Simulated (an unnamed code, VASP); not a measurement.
TaC in VASP and in the unnamed code

INCAR

```
SYSTEM = TaC
PREC = Accurate
ENCUT = 600
EDIFF = 1E-7
ISMEAR = -1
SIGMA = 0.05
LREAL = .FALSE.
LASPH = .TRUE.
NELM = 120
ALGO = Normal
ISIF = 3
LWAVE = .FALSE.
LCHARG = .FALSE.
GGA = RE
IVDW = 13
IBRION = 2
NSW = 60
EDIFFG = -0.01
GGA_COMPAT = .FALSE.
NELMIN = 4
```

File KPOINTS:

```
regular mesh
0
G
  10 10 10
  0 0 0
```

The input POSCAR:

```
TaC
1.0
    0.0000000000      2.2230000000      2.2230000000
    2.2230000000      0.0000000000      2.2230000000
    2.2230000000      2.2230000000      0.0000000000
Ta C
1 1
Direct
    0.0000000000      0.0000000000      0.0000000000
    0.5000000000      0.5000000000      0.5000000000
```

input.yaml

```yaml
crystal:
  lattice:
    - [0.0, 2.223, 2.223]
    - [2.223, 0.0, 2.223]
    - [2.223, 2.223, 0.0]
  atoms:
    - { symbol: Ta, position: [0.0, 0.0, 0.0] }
    - { symbol: C, position: [0.5, 0.5, 0.5] }
hamiltonian:
  xc: revpbe
  pseudopotentials: { kind: paw }
  dispersion: d4
kpoints:
  mp_grid: { grid: [10, 10, 10] }
scf:
  occupations: { method: fermi_dirac, width: 0.05 }
output:
  forces: true
  stress: true
  write_density: true
  write_potential: true
  elf: true
  volumetric_format: npy
relax:
  f_tol: 0.01
  max_steps: 40
  cell: { stress_tol: 0.05 }
```

Alike in both runs: task relaxation of cell and atoms; functional revPBE; dispersion D4; k mesh 10 × 10 × 10; occupations fermi-dirac, width 0.05 eV; no spin polarisation.

|  | VASP | unnamed code |
| --- | --- | --- |
| version | VASP 6.6.1 | unnamed code |
| potentials or method | VASP PAW PBE potentials, release 64 (Ta_pv, C) | unnamed-code PAW |
| plane-wave cutoff (eV) | 600 | 420 |
| valence electrons in the cell | 15 | 17 |

VASP gave:

* gap on the k mesh at the Fermi level, each at its own relaxed structure (eV): none
* relaxed volume (Å³/atom): 11.06
* relaxed length of the cell vector where the two differ most in proportion (Å): 3.151

Problem. What did the unnamed code give for the same quantities?

Solution. gap on the k mesh at the Fermi level, each at its own relaxed structure (eV): none; relaxed volume (Å³/atom): 11.04; relaxed length of the cell vector where the two differ most in proportion (Å): 3.149.

VASP's potentials were made for PBE, not for revPBE. A gap of «none» marks a metal or a gap that the smearing closes. VASP's potentials hold 15 valence electrons a cell and the unnamed code's 17, so a difference there can come from the potentials and not from the codes.

Neither program's run includes spin-orbit coupling. Noted on the unnamed code's run: the plane-wave basis is chosen anew once the cell has moved, so the energies of steps on either side of that aren't comparable.

Run times:

|  | VASP | unnamed code |
| --- | --- | --- |
| wall time | not given | 2.9 s |
| run on | 1 core | 2 threads |
| processor | Intel Xeon 8259CL | Arm Neoverse V2 |
| launch command | `mpirun -np 1 vasp_std > vasp.out` | `dft run input.yaml --threads 2 --pin off --max-ram 5632MiB --backend cpu --events-out ev --progress --plain --runs-dir out` |

Each run was timed once on a host shared with other jobs, which can slow it. The unnamed code's time covers its whole relaxation, of 4 steps. The unnamed code was a development build.
